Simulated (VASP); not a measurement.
InAs: single point with r2SCAN

InAs:

```
In As
1.0
    -0.03285    3.05229    3.05229
     3.05229   -0.03285    3.05229
     3.05229    3.05229   -0.03285
In As
1 1
Direct
  0.99907 0.99907 0.99907
  0.25093 0.25093 0.25093
```

This cell differs from its parent crystal: epitaxial 111 strain +1.0%.

```
Program             : VASP 6.6.1
Task                : single point
Functional          : r2SCAN
Potentials or basis : VASP PAW PBE potentials, release 64 (In_d, As)
Cutoff              : 520 eV
k mesh              : 8 × 8 × 8
Occupations         : fermi-dirac, width 0.02 eV
Spin                : non-collinear spin, zero start, spin-orbit coupling
Starting moments    : [[0.0, 0.0, 0.0], [0.0, 0.0, 0.0]] μB
```

The pressure is -0.8 GPa. The largest force is 0.007 eV/Å and the net moment is 0.00 μB per cell. The valence electrons inside the program's atomic spheres are In 11.44; As 2.82.

Forces in eV/Å, atoms in the order of the input:
```
In   0.004  0.004  0.004
As  -0.004 -0.004 -0.004
```

Stress tensor (GPa, compression positive):
```
-0.78  0.38  0.38
 0.38 -0.78  0.38
 0.38  0.38 -0.78
```

Moments on the atoms (μB; x, y, z):
```
In  0.00 0.00 0.00
As  0.00 0.00 0.00
```

It took 12 min on 1 thread of Intel(R) Xeon(R) 6975P-C (Granite Rapids) (shared host), peak memory 0.57 GiB.

Caveat: the cell differs from its parent crystal (epitaxial 111 strain +1.0%); the PAW data sets were made with another functional, which shifts forces and pressure a little.
